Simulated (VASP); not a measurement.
## LiF: vibrations by perturbation theory with PBE

Crystal: LiF.

```
Li F
1.0
     0.00000    2.03384    2.03384
     2.03384    0.00000    2.03384
     2.03384    2.03384    0.00000
Li F
1 1
Direct
  0.00000 0.00000 0.00000
  0.50000 0.50000 0.50000
```

```json
{
 "Program": "VASP 6.6.1",
 "Task": "vibrations by perturbation theory",
 "Functional": "PBE",
 "Potentials or basis": "VASP PAW PBE potentials, release 64 (Li_sv, F)",
 "Cutoff": "750 eV",
 "k mesh": "10 × 10 × 10",
 "Occupations": "gaussian, width 0.01 eV",
 "Spin": "no spin polarisation",
 "Dipole correction": "no",
 "Further INCAR settings": "ALGO = Normal; EDIFF = 1e-08; NBANDS = 12; IBRION = 8; NSW = 1"
}
```

```json
{
  "Highest phonon frequency at Γ, LO-TO splitting left out": "267 cm⁻¹"
}
```

Phonon frequencies in cm⁻¹ (negative: imaginary):
```
              q point        frequencies
(0.000, 0.000, 0.000)  0 0 0 267 267 267
```

It took 3.1 min on 1 thread of Intel Xeon 8481C, with other jobs on the host, peak memory 0.22 GiB.
